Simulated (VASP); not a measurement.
# Fe (P6_3/mmc) in VASP: further runs

Runs on Fe. Level: PBEsol. Tasks: single point.

Program: VASP 6.6.1. These are calculated values, not measurements. Logs are shortened: lines on timing, memory, paths and dates and some standing lists are left out, and cuts for length are marked.

## Step 1: The cell of the first run

The structure is hexagonal, space group P6_3/mmc (No. 194). The conventional cell has a = 2.468 Å, b = 2.468 Å, c = 3.739 Å, α = 90.00°, β = 90.00°, γ = 120.00°. Fe (site symmetry -6m2) has 12 Fe at 2.35 to 2.47 Å within 3.1 Å.

## Step 2: Single point, PBEsol

INCAR

```
PREC = Accurate ; ENCUT = 520
EDIFF = 1E-6 ; ISMEAR = 0
SIGMA = 0.15 ; LREAL = False
LASPH = True ; NELM = 60
ALGO = Fast ; ISIF = 2
LWAVE = False ; LCHARG = False
GGA = PS ; NBANDS = 15
```

KPOINTS

```
Automatic mesh
0
Gamma
  24 24 14
```

POSCAR

```
Fe
1.0
    2.4675063538      0.0000000000      0.0000000000
   -1.2337531769      2.1369231864      0.0000000000
    0.0000000000      0.0000000000      3.7387874400
Fe
2
Direct
    0.3333333333      0.6666666667      0.2500000000
    0.6666666667      0.3333333333      0.7500000000
```

Potentials or basis: VASP PAW PBE potentials, release 64 (Fe).

Launch:

```bash
$ cat potpaw_PBE.64/Fe/POTCAR > POTCAR
$ mpirun -np 1 vasp_std > vasp.out
```

OUTCAR:

```text
PREC = Accurate
   ENCUT = 520
   EDIFF = 1E-6
   ISMEAR = 0
   LREAL = False
   LASPH = True
   NELM = 60
   ISIF = 2
   GGA = PS

 ion  position               nearest neighbor table
   1  0.333  0.667  0.250-   2 2.35   2 2.35   2 2.35   2 2.35   2 2.35   2 2.35
   2  0.667  0.333  0.750-   1 2.35   1 2.35   1 2.35   1 2.35   1 2.35   1 2.35

  LATTYP: Found a hexagonal cell.
 ALAT       =     2.4675063538
 C/A-ratio  =     1.5152088400

  Lattice vectors:

 A1 = (   2.4675063538,   0.0000000000,   0.0000000000)
 A2 = (  -1.2337531769,   2.1369231864,   0.0000000000)
 A3 = (   0.0000000000,   0.0000000000,   3.7387874400)

Analysis of symmetry for initial positions (statically):
=====================================================================
 Subroutine PRICEL returns:
 Original cell was already a primitive cell.

 Routine SETGRP: Setting up the symmetry group for a
 hexagonal supercell.

 Subroutine GETGRP returns: Found 24 space group operations
 (whereof 12 operations were pure point group operations)
 out of a pool of 24 trial point group operations.

The static configuration has the point symmetry D_3d.
 The point group associated with its full space group is D_6h.

Analysis of symmetry for dynamics (positions and initial velocities):
=====================================================================
 Subroutine PRICEL returns:
 Original cell was already a primitive cell.

 Routine SETGRP: Setting up the symmetry group for a
 hexagonal supercell.

 Subroutine GETGRP returns: Found 24 space group operations
 (whereof 12 operations were pure point group operations)
 out of a pool of 24 trial point group operations.

The dynamic configuration has the point symmetry D_3d.
 The point group associated with its full space group is D_6h.

 Subroutine INISYM returns: Found 24 space group operations
 (whereof 12 operations are pure point group operations),
 and found     1 'primitive' translations

----------------------------------------------------------------------------------------

                                     Primitive cell

  volume of cell :      19.7141

  direct lattice vectors                    reciprocal lattice vectors
     2.467506354  0.000000000  0.000000000     0.405267447  0.233981270  0.000000000
    -1.233753177  2.136923186  0.000000000     0.000000000  0.467962539  0.000000000
     0.000000000  0.000000000  3.738787440     0.000000000  0.000000000  0.267466395

[... 93 lines left out ...]
   PSTRESS=    0.0 pullay stress
   NELECT =      16.0000    total number of electrons
   NUPDOWN=      -1.0000    fix difference up-down
   EMIN   =  10.00;   EMAX   =-10.00  energy-range for DOS
   EFERMI =   0.00;   METHOD = LEGACY
   ISMEAR =     0;   SIGMA  =   0.15  broadening in eV -4-tet -1-fermi 0-gaus
   EFERMI_NEDOS =   21; number of points for ismear=-14 and -15
   IALGO  =     68    algorithm
   IMIX   =      4    mixing-type and parameters
     AMIX     =   0.40;   BMIX     =  1.00
     AMIX_MAG =   1.60;   BMIX_MAG =  1.00
  volume/ion in A,a.u.               =       9.86        66.52
  Fermi-wavevector in a.u.,A,eV,Ry     =   1.527058  2.885721 31.727505  2.331906
  Thomas-Fermi vector in A             =   2.635006
   LORBIT       =      0    0 simple, 1 ext, 2 COOP (PROOUT), +10 PAW based schemes
   GGA     = PS    functional components
   LHFCALC =     F    Hartree Fock is set to
   AEXX    =    0.0000 exact exchange contribution
   IVDW    =     0    specifies the selected vdW correction
   LEPSILON=     F    determine dielectric tensor
   LRPA    =     F    only Hartree local field effects (RPA)
 non-spin polarized calculation
 RMM-DIIS sequential band-by-band and
 Gauss-broadening in eV      SIGMA  =   0.15
  energy-cutoff  :      520.00
  volume of cell :       19.71
 maximum number of plane-waves:       546
   NGX =  9   NGY =  9   NGZ = 13

 number of electron      16.0000003 magnetization

 Free energy of the ion-electron system (eV)
  ---------------------------------------------------
  ext. energy  EPLUGINS =         0.00000000
  ---------------------------------------------------
  free energy    TOTEN  =       -17.85019604 eV

  energy without entropy =      -17.82359344  energy(sigma->0) =      -17.83689474

 E-fermi :   7.1311     XC(G=0): -14.1447

 val. band max:        7.1304590557   @ k =   0.1250   0.1250   0.2857
 cond. band min:       7.1336102978   @ k =   0.2500   0.0833   0.1429
 fundamental gap:      0.0031512421
 Fermi energy:         7.1310832573

 k-point     1 :       0.0000    0.0000    0.0000
  band No.  band energies     occupation
      1      -2.0210      2.00000
      2       1.9585      2.00000
      3       5.3492      2.00000
      4       5.3492      2.00000
      5       5.8018      2.00000
      6       5.9170      2.00000
      7       5.9170      2.00000
      8       6.0271      2.00000
      9       6.0271      2.00000
     10       7.8899      0.00000
     11       7.8899      0.00000
     12       8.2325      0.00000
     13      16.8547      0.00000
     14      28.7289      0.00000
[... 401 lines left out ...]
      2       2.4998      2.00000
      3       2.8271      2.00000
      4       4.7441      2.00000
      5       4.8523      2.00000
      6       5.6891      2.00000
      7       6.1779      2.00000
      8       7.8511      0.00000
      9       8.1020      0.00000
     10       8.3655      0.00000
     11       9.7605      0.00000
     12      12.1818      0.00000
     13      19.0117      0.00000
     14      19.6710      0.00000
     15      22.0041      0.00000

 [... further k-points ...]

------------------------ aborting loop because EDIFF is reached ----------------------------------------

  FORCE on cell =-STRESS in cart. coord.  units (eV):
  Direction    XX          YY          ZZ          XY          YZ          ZX
  --------------------------------------------------------------------------------------
  -------------------------------------------------------------------------------------
  Total       -0.8777633     -0.8777633      1.5062815     -0.0000000      0.0000000      0.0000000
  in kB      -71.3362106    -71.3362106    122.4161609     -0.0000000      0.0000000      0.0000000
  external PRESSURE =      -6.7520868 kB  Pullay stress =       0.0000000 kB

 VOLUME and BASIS-vectors are now :
 -----------------------------------------------------------------------------
  energy-cutoff  :      520.00
  volume of cell :       19.71
      direct lattice vectors                 reciprocal lattice vectors
     2.467506354  0.000000000  0.000000000     0.405267447  0.233981270  0.000000000
    -1.233753177  2.136923186  0.000000000     0.000000000  0.467962539  0.000000000
     0.000000000  0.000000000  3.738787440     0.000000000  0.000000000  0.267466395

 POSITION                                       TOTAL-FORCE (eV/Angst)
 -----------------------------------------------------------------------------------
     -0.00000      1.42462      0.93470         0.000000     -0.000000      0.000000
      1.23375      0.71231      2.80409        -0.000000      0.000000      0.000000
 -----------------------------------------------------------------------------------
    total drift:                                0.000000      0.000000     -0.000000

  FREE ENERGIE OF THE ION-ELECTRON SYSTEM (eV)
  ---------------------------------------------------
  free  energy   TOTEN  =       -17.8501960399 eV

  energy  without entropy=      -17.8235934428  energy(sigma->0) =      -17.83689474
```

OSZICAR:

```text
N       E                     dE             d eps       ncg     rms          rms(c)
DAV:   1     0.746708355555E+02    0.74671E+02   -0.72355E+03 14912   0.144E+03
DAV:   2    -0.193030928904E+02   -0.93974E+02   -0.83880E+02 14640   0.245E+02
DAV:   3    -0.213111458677E+02   -0.20081E+01   -0.19333E+01 17601   0.519E+01
DAV:   4    -0.213234234618E+02   -0.12278E-01   -0.12276E-01 17405   0.347E+00
DAV:   5    -0.213235778065E+02   -0.15434E-03   -0.15434E-03 17874   0.385E-01    0.190E+01
RMM:   6    -0.180150874443E+02    0.33085E+01   -0.12742E+01 16073   0.533E+01    0.269E+00
RMM:   7    -0.178877907595E+02    0.12730E+00   -0.10143E+00 16162   0.170E+01    0.154E+00
RMM:   8    -0.178642812168E+02    0.23510E-01   -0.13187E-01 16859   0.258E+00    0.407E-01
RMM:   9    -0.178519429513E+02    0.12338E-01   -0.28096E-02 16191   0.286E+00    0.417E-01
RMM:  10    -0.178502469103E+02    0.16960E-02   -0.88180E-03 16878   0.831E-01    0.128E-01
RMM:  11    -0.178501645982E+02    0.82312E-04   -0.16199E-03 16743   0.628E-01    0.188E-02
RMM:  12    -0.178502013926E+02   -0.36794E-04   -0.35342E-04 16670   0.144E-01    0.279E-02
RMM:  13    -0.178501943208E+02    0.70718E-05   -0.66239E-05 16470   0.131E-01    0.575E-03
RMM:  14    -0.178501953469E+02   -0.10261E-05   -0.11003E-05 14270   0.309E-02    0.254E-03
RMM:  15    -0.178501960399E+02   -0.69301E-06   -0.14363E-06  9351   0.112E-02
   1 F= -.17850196E+02 E0= -.17836895E+02  d E =-.266026E-01
```

It took 70 s on 1 thread of AMD EPYC 9R45 (Zen 5), shared host; peak memory 0.2 GiB.

Results:

```
Free energy            : -17.8502 eV
Pressure               : -0.7 GPa
Band gap on the k mesh : zero (band 8 reaches 7.99 eV, above the bottom of band 9 at 6.00 eV)
```

Caveat: the PAW data sets were made with another functional, which shifts forces and pressure a little; the run has no spin polarisation. Spin polarisation is off, so any magnetic state and its effect on volume and gap are missing.

## Step 3: Single point, PBEsol

This run uses another cell than the first one, of the same volume but with other edges.

INCAR

```
ALGO = Fast
EDIFF = 1E-7
ENCUT = 520
GGA = PS
ISIF = 2
ISMEAR = 0
LASPH = T
LCHARG = F
LREAL = F
LWAVE = F
NBANDS = 15
NELM = 80
PREC = Accurate
SIGMA = 0.15
```

KPOINTS

```
k-points
0
Gamma
  24 24 14
```

POSCAR

```
Fe
1.0
    2.3948901125      0.0000000000      0.0000000000
   -1.1974450563      2.0740356767      0.0000000000
    0.0000000000      0.0000000000      3.9689547945
Fe
2
Direct
    0.3333333333      0.6666666667      0.2500000000
    0.6666666667      0.3333333333      0.7500000000
```

Potentials or basis: VASP PAW PBE potentials, release 64 (Fe).

Launch:

```bash
$ cat potpaw_PBE.64/Fe/POTCAR > POTCAR
$ mpirun -np 1 vasp_std > vasp.out
```

OUTCAR:

```text
EDIFF = 1E-7
   ENCUT = 520
   GGA = PS
   ISIF = 2
   ISMEAR = 0
   LASPH = T
   LREAL = F
   NELM = 80
   PREC = Accurate

 ion  position               nearest neighbor table
   1  0.333  0.667  0.250-   2 2.42   2 2.42   2 2.42   2 2.42   2 2.42   2 2.42
   2  0.667  0.333  0.750-   1 2.42   1 2.42   1 2.42   1 2.42   1 2.42   1 2.42

  LATTYP: Found a hexagonal cell.
 ALAT       =     2.3948901125
 C/A-ratio  =     1.6572596687

  Lattice vectors:

 A1 = (   2.3948901125,   0.0000000000,   0.0000000000)
 A2 = (  -1.1974450563,   2.0740356767,   0.0000000000)
 A3 = (   0.0000000000,   0.0000000000,   3.9689547945)

Analysis of symmetry for initial positions (statically):
=====================================================================
 Subroutine PRICEL returns:
 Original cell was already a primitive cell.

 Routine SETGRP: Setting up the symmetry group for a
 hexagonal supercell.

 Subroutine GETGRP returns: Found 24 space group operations
 (whereof 12 operations were pure point group operations)
 out of a pool of 24 trial point group operations.

[... 177 lines left out ...]
      3       5.2018      2.00000
      4       5.4155      2.00000
      5       5.4155      2.00000
      6       5.8306      2.00000
      7       5.8306      2.00000
      8       6.4748      2.00000
      9       6.4748      2.00000
     10       7.0456      1.53003
     11       7.8752      0.00000
     12       7.8752      0.00000
     13      15.5318      0.00000
     14      29.9309      0.00000
[... 401 lines left out ...]
      2       2.5485      2.00000
      3       2.7270      2.00000
      4       5.1137      2.00000
      5       5.2933      2.00000
      6       5.3398      2.00000
      7       5.8285      2.00000
      8       8.1322      0.00000
      9       8.1383      0.00000
     10       8.2742      0.00000
     11       9.9522      0.00000
     12      12.4892      0.00000
     13      18.2466      0.00000
     14      19.1972      0.00000
     15      21.6450      0.00000

 [... further k-points ...]

------------------------ aborting loop because EDIFF is reached ----------------------------------------

  FORCE on cell =-STRESS in cart. coord.  units (eV):
  Direction    XX          YY          ZZ          XY          YZ          ZX
  --------------------------------------------------------------------------------------
  -------------------------------------------------------------------------------------
  Total        0.7664012      0.7664012     -2.0286966     -0.0000000      0.0000000      0.0000000
  in kB       62.2857619     62.2857619   -164.8730645     -0.0000000      0.0000000      0.0000000
  external PRESSURE =     -13.4338469 kB  Pullay stress =       0.0000000 kB

 VOLUME and BASIS-vectors are now :
 -----------------------------------------------------------------------------
  energy-cutoff  :      520.00
  volume of cell :       19.71
      direct lattice vectors                 reciprocal lattice vectors
     2.394890113  0.000000000  0.000000000     0.417555693  0.241075892  0.000000000
    -1.197445056  2.074035677  0.000000000     0.000000000  0.482151783  0.000000000
     0.000000000  0.000000000  3.968954795     0.000000000  0.000000000  0.251955503

 POSITION                                       TOTAL-FORCE (eV/Angst)
 -----------------------------------------------------------------------------------
     -0.00000      1.38269      0.99224        -0.000000     -0.000000      0.000000
      1.19745      0.69135      2.97672         0.000000      0.000000      0.000000
 -----------------------------------------------------------------------------------
    total drift:                                0.000000     -0.000000     -0.000000

  FREE ENERGIE OF THE ION-ELECTRON SYSTEM (eV)
  ---------------------------------------------------
  free  energy   TOTEN  =       -17.8400690441 eV

  energy  without entropy=      -17.8119524253  energy(sigma->0) =      -17.82601073
```

OSZICAR:

```text
N       E                     dE             d eps       ncg     rms          rms(c)
DAV:   1     0.731995120676E+02    0.73200E+02   -0.72041E+03 15008   0.143E+03
DAV:   2    -0.193754823454E+02   -0.92575E+02   -0.82663E+02 14640   0.243E+02
DAV:   3    -0.213249296211E+02   -0.19494E+01   -0.18759E+01 17706   0.511E+01
DAV:   4    -0.213365859267E+02   -0.11656E-01   -0.11655E-01 17524   0.338E+00
DAV:   5    -0.213367336220E+02   -0.14770E-03   -0.14769E-03 18021   0.376E-01    0.191E+01
RMM:   6    -0.180044207120E+02    0.33323E+01   -0.12681E+01 16037   0.530E+01    0.270E+00
RMM:   7    -0.178778526643E+02    0.12657E+00   -0.10090E+00 16197   0.169E+01    0.153E+00
RMM:   8    -0.178544131295E+02    0.23440E-01   -0.13073E-01 16834   0.256E+00    0.405E-01
RMM:   9    -0.178418828491E+02    0.12530E-01   -0.26908E-02 16283   0.278E+00    0.408E-01
RMM:  10    -0.178401182185E+02    0.17646E-02   -0.82394E-03 16922   0.779E-01    0.124E-01
RMM:  11    -0.178400404570E+02    0.77761E-04   -0.15180E-03 16691   0.607E-01    0.183E-02
RMM:  12    -0.178400701920E+02   -0.29735E-04   -0.31708E-04 16696   0.135E-01    0.217E-02
RMM:  13    -0.178400675310E+02    0.26610E-05   -0.48343E-05 16687   0.109E-01    0.602E-03
RMM:  14    -0.178400682902E+02   -0.75920E-06   -0.90484E-06 16615   0.301E-02    0.203E-03
RMM:  15    -0.178400690467E+02   -0.75653E-06   -0.15831E-06 15951   0.122E-02    0.298E-03
RMM:  16    -0.178400690441E+02    0.26455E-08   -0.36274E-07 11777   0.683E-03
   1 F= -.17840069E+02 E0= -.17826011E+02  d E =-.281166E-01
```

stdout:

```text
POSCAR found type information on POSCAR Fe
 POSCAR found :  1 types and       2 ions
 scaLAPACK will be used
 -----------------------------------------------------------------------------
|                                                                             |
|                                                                             |
|     You enforced a specific xc type in the INCAR file but a different       |
|     I HOPE YOU KNOW WHAT YOU ARE DOING!                                     |
|                                                                             |
 -----------------------------------------------------------------------------

 LDA part: xc-table for (Slater+PW92), standard interpolation
 POSCAR, INCAR and KPOINTS ok, starting setup
 FFT: planning ... GRIDC
 FFT: planning ... GRID_SOFT
 FFT: planning ... GRID
 WAVECAR not read
 entering main loop
WARNING in EDDRMM: call to ZHEGV failed, returncode =   6  3     15
WARNING in EDDRMM: call to ZHEGV failed, returncode =   8  4     15
WARNING in EDDRMM: call to ZHEGV failed, returncode =   6  3     14
```

Run time: 72 s. Hardware: 1 thread of AMD EPYC 9R45 (Zen 5), shared host; peak memory 0.2 GiB.

What came out:

| Quantity | Value |
| --- | --- |
| Free energy | -17.8401 eV |
| Pressure | -1.3 GPa |
| Band gap on the k mesh | zero (band 8 reaches 8.20 eV, above the bottom of band 9 at 6.20 eV) |

Levels at points of the mesh, in eV from the Fermi level:
```tsv
k point	band 4	band 5	band 6	band 7	band 8	band 9	band 10	band 11	band 12	band 13
(0.00, 0.00, 0.00)	-1.71	-1.71	-1.29	-1.29	-0.65	-0.65	-0.08	0.75	0.75	8.41
(0.50, 0.00, 0.00)	-1.94	-1.81	-1.79	-1.29	1.03	1.03	1.22	2.88	5.15	11.17
(0.00, 0.00, 0.50)	-2.39	-1.76	-1.76	-1.76	-1.76	0.34	0.34	0.34	0.34	16.38
(0.50, 0.00, 0.50)	-3.44	-0.56	-0.56	0.15	0.15	1.14	1.14	2.59	2.59	9.66
```

Caveat: the PAW data sets were made with another functional, which shifts forces and pressure a little; the run has no spin polarisation.

(Continued in part 2 of 2.)
